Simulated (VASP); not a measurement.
Runs of VASP 6.6.1 on Sb. The structure is that of space group I4/mmm (No. 139), or close to it. The cells are those of the table. 

| cell | gap on the mesh (eV) | pressure (GPa) |
| --- | --- | --- |
| a = 3.325 Å, angles 126.2, 126.2, 79.6°, 1 atom | none | (b) |
| a = 3.249 Å, angles 124.8, 124.8, 81.8°, 1 atom | none | 16.6 |
| a = 3.306 Å, angles 125.8, 125.8, 80.2°, 1 atom | none | 13.1 |
| a = 3.287 Å, angles 125.5, 125.5, 80.7°, 1 atom | none | (a) |
| a = 3.212 Å, angles 124.1, 124.1, 83.0°, 1 atom | none | 19.3 |

Alike in all rows: task electric field gradients; level PBEsol; potentials or basis VASP PAW PBE potentials, release 64 (Sb); no spin polarisation; k mesh 19 × 19 × 19; cutoff (eV) 400; smearing fermi-dirac 0.05 eV.

**Question.** Estimate the missing entries.

**Answer.** (a) 14.2; (b) 12.1.

Caveats: the cell stands under pressure; the PAW data sets were made with another functional, which shifts forces and pressure a little; spin-orbit coupling is left out, which moves the levels of the heavy elements; an odd number of electrons without spin polarisation forces a metal; a magnetic or distorted state may lie lower.

A k mesh can miss the band edges, and the runs leave out spin-orbit coupling on Sb.

A gap of «none» marks levels without a gap at the run's occupations.

Time and hardware: 5 timed runs behind this took 68 to 86 s of wall time each (median 71 s), on one MPI rank of Intel Xeon 8259CL. Launch command: `mpirun -np 1 vasp_std > vasp.out`. The hosts were shared with other jobs.
